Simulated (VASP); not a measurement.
Write the native input for VASP 6.6.1 that does the following.

```yaml
Task: single point
Functional: PBE
Potentials_or_basis: VASP PAW PBE potentials, release 64 (B, C)
Cutoff: 520 eV
k_mesh: 8 × 6 × 6
Occupations: gaussian, width 0.2 eV
Spin: no spin polarisation
Dipole_correction: no
Further_INCAR_settings: ALGO = Normal; EDIFF = 1e-07; NBANDS = 19
```

The structure of B2C lies in POSCAR:

```
B2C
1.0
   -1.3116499112      2.2718442880      0.0000000000
    0.0000000000      0.0000000000      3.3313018529
    3.9349497336      2.2718442879      0.0000000000
B C
4 2
Direct
    0.5000000000      0.7451688345      0.5000000000
    1.0000000000      0.7451688345      1.0000000000
    0.5000000000      0.2548311655      0.5000000000
    1.0000000000      0.2548311655      1.0000000000
    0.5000000000      0.5000000000      0.1666666667
    1.0000000000      0.5000000000      0.6666666667
```

The input as run:

INCAR

```
PREC     = Accurate       # precision mode
ENCUT    = 520            # plane-wave cutoff, eV
EDIFF    = 1E-7           # SCF threshold, eV
ISMEAR   = 0              # smearing method
SIGMA    = 0.2            # smearing width, eV
LREAL    = False          # projectors in reciprocal space
LASPH    = True           # aspherical terms in the spheres
NELM     = 100            # most SCF steps
ALGO     = Normal         # electronic algorithm
ISIF     = 2              # what is computed and relaxed
LWAVE    = False          # write WAVECAR
LCHARG   = False          # write CHGCAR
GGA      = PE             # functional
NBANDS   = 19             # bands
```

KPOINTS

```
Automatic mesh
0
Gamma
  8 6 6
```

Potentials or basis: VASP PAW PBE potentials, release 64 (B, C).

The run is started by

```bash
$ cat potpaw_PBE.64/B/POTCAR potpaw_PBE.64/C/POTCAR > POTCAR
$ mpirun -np 1 vasp_std > vasp.out
```

Results of the run:

The pressure is 0.4 GPa and the largest force is 0.028 eV/Å. The band gap on the k mesh is zero (bands 10 and 11 overlap by 3.62 eV).

Run time: 44 s on 1 thread of Intel Xeon 8481C (shared host), peak memory 0.18 GiB.
